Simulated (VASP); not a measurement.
# Mo in VASP: single point with r2SCAN+rVV10

Aim: the single point of Mo with r2SCAN+rVV10.

Everything below comes from runs of VASP 6.6.1. Logs are shortened: lines on timing, memory, paths and dates and some standing lists are left out, and cuts for length are marked.

## Step 1: The cell of the first run

The cell holds a slab with vacuum, 4 atoms: a = 3.195 Å, b = 3.195 Å, c = 24.801 Å, α = 90.00°, β = 90.00°, γ = 90.00°.

## Step 2: Single point, r2SCAN+rVV10

POSCAR reads:

```
Mo
1.0
    3.1945898979      0.0000000000      0.0000000000
    0.0000000000      3.1945898979      0.0000000000
    0.0000000000      0.0000000000     24.8005772250
Mo
4
Direct
    0.0000000000      0.0000000000      0.5609545791
    0.5000000000      0.5000000000      0.6177103239
    0.0000000000      0.0000000000      0.6849604101
    0.5000000000      0.5000000000      0.7377693106
```

INCAR.step1 reads:

```
SYSTEM = Mo
ALGO = Normal ; DIPOL = 0.5 0.5 0.650
EDIFF = 1E-5 ; ENCUT = 440
GGA = PE ; GGA_COMPAT = .FALSE.
IDIPOL = 3 ; ISMEAR = 1
LASPH = .TRUE. ; LCHARG = .FALSE.
LDIPOL = .TRUE. ; LREAL = .FALSE.
LWAVE = .TRUE. ; NBANDS = 36
NELM = 120 ; NELMDL = -8
PREC = Accurate ; SIGMA = 0.1
```

INCAR.step2 reads:

```
SYSTEM = Mo
ALGO = Normal ; BPARAM = 11.95
CPARAM = 0.0093 ; DIPOL = 0.5 0.5 0.650
EDIFF = 1E-6 ; ENCUT = 440
GGA_COMPAT = .FALSE. ; IDIPOL = 3
ISIF = 2 ; ISMEAR = 1
ISTART = 1 ; IVDW_NL = 2
LASPH = .TRUE. ; LCHARG = .FALSE.
LDIPOL = .TRUE. ; LMIXTAU = .TRUE.
LREAL = .FALSE. ; LUSE_VDW = .TRUE.
LWAVE = .FALSE. ; METAGGA = R2SCAN
NBANDS = 36 ; NELM = 120
PREC = Accurate ; SIGMA = 0.1
```

KPOINTS reads:

```
k-points
0
G
  12 12 1
  0 0 0
```

Potentials or basis: VASP PAW PBE potentials, release 64 (Mo_sv).

Started as:

```console
> cat potpaw_PBE.64/Mo_sv/POTCAR > POTCAR
> cp INCAR.step1 INCAR
> mpirun -np 1 vasp_std > vasp.out
> cp INCAR.step2 INCAR
> mpirun -np 1 vasp_std > vasp.out
```

OUTCAR:

```text
SYSTEM = Mo
   BPARAM = 11.95
   EDIFF = 1E-6
   ENCUT = 440
   ISIF = 2
   ISMEAR = 1
   ISTART = 1
   IVDW_NL = 2
   LASPH = .TRUE.
   LREAL = .FALSE.
   METAGGA = R2SCAN
   NELM = 120
   PREC = Accurate

 ion  position               nearest neighbor table
   1  0.000  0.000  0.561-   2 2.66   2 2.66   2 2.66   2 2.66   3 3.08
   2  0.500  0.500  0.618-   1 2.66   1 2.66   1 2.66   1 2.66   3 2.81   3 2.81   3 2.81   3 2.81
                             4 2.98
   3  0.000  0.000  0.685-   4 2.61   4 2.61   4 2.61   4 2.61   2 2.81   2 2.81   2 2.81   2 2.81
                             1 3.08
   4  0.500  0.500  0.738-   3 2.61   3 2.61   3 2.61   3 2.61   2 2.98

  LATTYP: Found a simple tetragonal cell.
 ALAT       =     3.1945898979
 C/A-ratio  =     7.7633054688

  Lattice vectors:

 A1 = (   3.1945898979,   0.0000000000,   0.0000000000)
 A2 = (   0.0000000000,   3.1945898979,   0.0000000000)
 A3 = (   0.0000000000,   0.0000000000,  24.8005772250)

Analysis of symmetry for initial positions (statically):
=====================================================================
 Subroutine PRICEL returns:
 Original cell was already a primitive cell.

 Routine SETGRP: Setting up the symmetry group for a
 simple tetragonal supercell.

 Subroutine GETGRP returns: Found  8 space group operations
 (whereof  8 operations were pure point group operations)
 out of a pool of 16 trial point group operations.

The static configuration has the point symmetry C_4v.

Analysis of symmetry for dynamics (positions and initial velocities):
=====================================================================
 Subroutine PRICEL returns:
 Original cell was already a primitive cell.

 Routine SETGRP: Setting up the symmetry group for a
 simple tetragonal supercell.

 Subroutine GETGRP returns: Found  8 space group operations
 (whereof  8 operations were pure point group operations)
 out of a pool of 16 trial point group operations.

The dynamic configuration has the point symmetry C_4v.

 Subroutine INISYM returns: Found  8 space group operations
 (whereof  8 operations are pure point group operations),
 and found     1 'primitive' translations

----------------------------------------------------------------------------------------

                                     Primitive cell

  volume of cell :     253.0999

  direct lattice vectors                    reciprocal lattice vectors
[... 98 lines left out ...]
   ISYM   =      2    0-nonsym 1-usesym 2-fastsym
   POTIM  = 0.5000    time-step for ionic-motion
   TEBEG  =    0.0;   TEEND  =   0.0 temperature during run
   PSTRESS=    0.0 pullay stress
   NELECT =      56.0000    total number of electrons
   NUPDOWN=      -1.0000    fix difference up-down
   EMIN   =  10.00;   EMAX   =-10.00  energy-range for DOS
   EFERMI =   0.00;   METHOD = LEGACY
   ISMEAR =     1;   SIGMA  =   0.10  broadening in eV -4-tet -1-fermi 0-gaus
   EFERMI_NEDOS =   21; number of points for ismear=-14 and -15
   IALGO  =     38    algorithm
   IMIX   =      4    mixing-type and parameters
     AMIX     =   0.40;   BMIX     =  1.00
     AMIX_MAG =   1.60;   BMIX_MAG =  1.00
  volume/ion in A,a.u.               =      63.27       427.00
  Fermi-wavevector in a.u.,A,eV,Ry     =   0.990163  1.871137 13.339470  0.980423
  Thomas-Fermi vector in A             =   2.121814
   LORBIT       =      0    0 simple, 1 ext, 2 COOP (PROOUT), +10 PAW based schemes
   METAGGA = R2SCAN    functional components
   LHFCALC =     F    Hartree Fock is set to
   AEXX    =    0.0000 exact exchange contribution
   IVDW_NL    =     2    kernel type
   BPARAM     =11.9500
   IVDW    =     0    specifies the selected vdW correction
   LEPSILON=     F    determine dielectric tensor
   LRPA    =     F    only Hartree local field effects (RPA)
 non-spin polarized calculation
 Methfessel and Paxton  Order N= 1 SIGMA  =   0.10
  energy-cutoff  :      440.00
  volume of cell :      253.10
 maximum number of plane-waves:      5365
 NGX is ok and might be reduce to    24
   NGX = 11   NGY = 11   NGZ = 85

 dipolmoment           0.000000      0.000000     -0.003743 electrons x Angstroem

 number of electron      56.0000014 magnetization

 dipolmoment           0.000000      0.000000      0.004708 electrons x Angstroem

 Free energy of the ion-electron system (eV)
  ---------------------------------------------------
  ext. energy  EPLUGINS =         0.00000000
  ---------------------------------------------------
  free energy    TOTEN  =       -98.59595799 eV

  energy without entropy =      -98.59271509  energy(sigma->0) =      -98.59487702

 E-fermi :   0.1991     XC(G=0):  -4.5019

 val. band max:        0.1842362082   @ k =   0.1667   0.1667   0.0000
 cond. band min:       0.2055171253   @ k =   0.3333   0.2500   0.0000
 fundamental gap:      0.0212809171
 Fermi energy:         0.1990500771

 k-point     1 :       0.0000    0.0000    0.0000
  band No.  band energies     occupation
      1     -62.6396      2.00000
      2     -62.4848      2.00000
      3     -62.1642      2.00000
      4     -62.0663      2.00000
      5     -36.1621      2.00000
      6     -36.1621      2.00000
[... 925 lines left out ...]
     35       2.9482      0.00000
     36       3.1616      0.00000

 [... further k-points ...]

------------------------ aborting loop because EDIFF is reached ----------------------------------------

 vacuum level on the upper side and lower side of the slab       (xc-potential included)         0.043        -0.039

  FORCE on cell =-STRESS in cart. coord.  units (eV):
  Direction    XX          YY          ZZ          XY          YZ          ZX
  --------------------------------------------------------------------------------------
  -------------------------------------------------------------------------------------
  Total       -6.0803937     -6.0803937     -1.2906654      0.0000000      0.0000000      0.0000000
  in kB      -38.4902089    -38.4902089     -8.1701912      0.0000000      0.0000000      0.0000000
  external PRESSURE =     -28.3835363 kB  Pullay stress =       0.0000000 kB

 VOLUME and BASIS-vectors are now :
 -----------------------------------------------------------------------------
  energy-cutoff  :      440.00
  volume of cell :      253.10
      direct lattice vectors                 reciprocal lattice vectors
     3.194589898  0.000000000  0.000000000     0.313029225  0.000000000  0.000000000
     0.000000000  3.194589898  0.000000000     0.000000000  0.313029225  0.000000000
     0.000000000  0.000000000 24.800577225     0.000000000  0.000000000  0.040321642

 POSITION                                       TOTAL-FORCE (eV/Angst)
 -----------------------------------------------------------------------------------
      0.00000      0.00000     13.91200         0.000000      0.000000      1.113083
      1.59729      1.59729     15.31957         0.000000      0.000000     -1.296213
      0.00000      0.00000     16.98741         0.000000      0.000000      0.104587
      1.59729      1.59729     18.29710        -0.000000      0.000000      0.078543
 -----------------------------------------------------------------------------------
    total drift:                                0.000000     -0.000000     -0.000576

  FREE ENERGIE OF THE ION-ELECTRON SYSTEM (eV)
  ---------------------------------------------------
  free  energy   TOTEN  =       -98.5959579883 eV

  energy  without entropy=      -98.5927150882  energy(sigma->0) =      -98.59487702

 vacuum level on the upper side and lower side of the slab         4.126         4.043
```

Run time: 48 min. Hardware: 1 thread of Oxide Virtual Turin-like, shared host; peak memory 0.75 GiB.

Results:

* Free energy: -98.5960 eV
* Largest force: 1.296 eV/Å
* Band gap on the k mesh: zero (bands 28 and 29 overlap by 1.72 eV)

Forces in eV/Å, atoms in the order of the input:
```
Mo   0.000  0.000  1.113
Mo   0.000  0.000 -1.296
Mo   0.000  0.000  0.105
Mo   0.000  0.000  0.079
```

Levels at points of the mesh, in eV from the Fermi level:
```tsv
k point	band 26	band 27	band 28	band 29	band 30	band 31
(0.00, 0.00, 0.00)	-0.35	-0.35	-0.15	-0.11	-0.02	0.18
(0.50, 0.00, 0.00)	-1.07	-0.11	-0.08	1.06	1.33	1.82
(0.50, 0.50, 0.00)	-1.16	1.49	1.49	1.49	1.64	2.33
```

Caveat: the PAW data sets were made with another functional, which shifts forces and pressure a little.

The gap in the log of VASP goes by the Fermi energy; the results here count the filled bands.